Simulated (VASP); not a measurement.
## B2AsN: single point with r2SCAN

Crystal: B2AsN.

```
N B As
1.0
     2.98865    0.00000    0.00000
     0.00000    2.98865    0.00000
     0.00000    0.00000    4.27447
N B As
1 2 1
Direct
  0.00000 0.00000 0.00000
  0.00000 0.50000 0.80135
  0.50000 0.00000 0.19865
  0.50000 0.50000 0.50000
```

```
Program             : VASP 6.6.1
Task                : single point
Functional          : r2SCAN
Potentials or basis : VASP PAW PBE potentials, release 64 (N, B, As)
Cutoff              : 660 eV
k mesh              : 6 × 6 × 6
Occupations         : fermi-dirac, width 0.02 eV
Spin                : no spin polarisation
```

| Quantity | Value |
| --- | --- |
| Pressure | 0.9 GPa |
| Largest force | 0.056 eV/Å |
| Band gap on the k mesh | 0.17 eV |

Forces in eV/Å, atoms in the order of the input:
```
N    0.000  0.000  0.000
B    0.000  0.000  0.056
B    0.000  0.000 -0.056
As   0.000  0.000  0.000
```

Stress tensor (GPa, compression positive):
```
0.96 0.00 0.00
0.00 0.96 0.00
0.00 0.00 0.73
```

Levels at points of the mesh, in eV from the valence-band top:
| k point | band 5 | band 6 | band 7 | band 8 | band 9 | band 10 | band 11 | band 12 |
| --- | --- | --- | --- | --- | --- | --- | --- | --- |
| (0.00, 0.00, 0.00) | -6.62 | -1.41 | 0.00 | 0.00 | 0.17 | 3.12 | 4.38 | 4.38 |
| (0.50, 0.00, 0.00) | -6.69 | -6.43 | -5.52 | -0.86 | 3.66 | 4.73 | 5.38 | 7.61 |
| (0.50, 0.50, 0.00) | -6.42 | -5.77 | -5.77 | -4.60 | 1.44 | 1.54 | 2.81 | 2.81 |
| (0.00, 0.00, 0.50) | -6.22 | -4.81 | -1.65 | -1.65 | 1.24 | 3.05 | 6.08 | 7.01 |
| (0.50, 0.00, 0.50) | -5.46 | -3.39 | -3.00 | -0.53 | 1.78 | 5.18 | 6.07 | 6.24 |
| (0.50, 0.50, 0.50) | -7.27 | -7.27 | -7.13 | -6.90 | 4.88 | 5.91 | 5.91 | 7.50 |

It took 2.9 min on 1 thread of Intel Xeon 8481C (shared host), peak memory 0.19 GiB.

Caveat: semilocal functionals underestimate gaps, and a narrow one can read as zero; the PAW data sets were made with another functional, which shifts forces and pressure a little. A k mesh can miss the band edges.
